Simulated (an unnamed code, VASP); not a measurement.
SiO2 in VASP and in the unnamed code

```
Si O
1.0
     4.97559    0.00000    0.00000
     0.00000    4.97559    0.00000
     0.00000    0.00000    6.90089
Si O
4 8
Cartesian
  3.9966 3.9966 3.4504
  3.4668 1.5088 1.7252
  1.5088 3.4668 5.1757
  0.9790 0.9790 0.0000
  3.7902 0.5492 2.9815
  4.4263 1.1854 0.4690
  0.5492 3.7902 3.9194
  1.3024 1.9386 5.6446
  1.1854 4.4263 6.4319
  3.6732 3.0370 2.1942
  1.9386 1.3024 1.2562
  3.0370 3.6732 4.7067
```

Alike in both runs: task relaxation of cell and atoms; functional revPBE; k mesh 6 × 6 × 4; occupations fermi-dirac, width 0.05 eV; no spin polarisation.

|  | VASP | unnamed code |
| --- | --- | --- |
| version | VASP 6.6.1 | unnamed code |
| potentials or method | VASP PAW PBE potentials, release 64 (Si, O) | unnamed-code PAW |
| plane-wave cutoff (eV) | 600 | 420 |
| valence electrons in the cell | 64 | 64 |

```tsv
	VASP	unnamed code	unnamed code less VASP
gap on the k mesh at the Fermi level, each at its own relaxed structure (eV)	5.63	5.62	-0.016
relaxed volume (Å³/atom)	15.77	15.80	+0.034
relaxed length of the cell vector where the two differ most in proportion (Å)	7.180	7.187	+0.0068
```

VASP's potentials were made for PBE, not for revPBE.

Noted on the unnamed code's run: the plane-wave basis is chosen anew once the cell has moved, so the energies of steps on either side of that aren't comparable.

Run times:

|  | VASP | unnamed code |
| --- | --- | --- |
| wall time | not given | 32 s |
| run on | 1 core | 4 threads |
| processor | Intel Xeon 6975P-C (Granite Rapids) | Intel Xeon 6975P-C (Granite Rapids) |
| launch command | `mpirun -np 1 vasp_std > vasp.out` | `dft run input.yaml --threads 4 --pin off --max-ram 11264MiB --backend cpu --events-out ev --progress --plain --runs-dir out` |

Each time is that of a single run on a shared host, so it is rough. The unnamed code's time covers its whole relaxation, of 12 steps. The unnamed code was a development build.
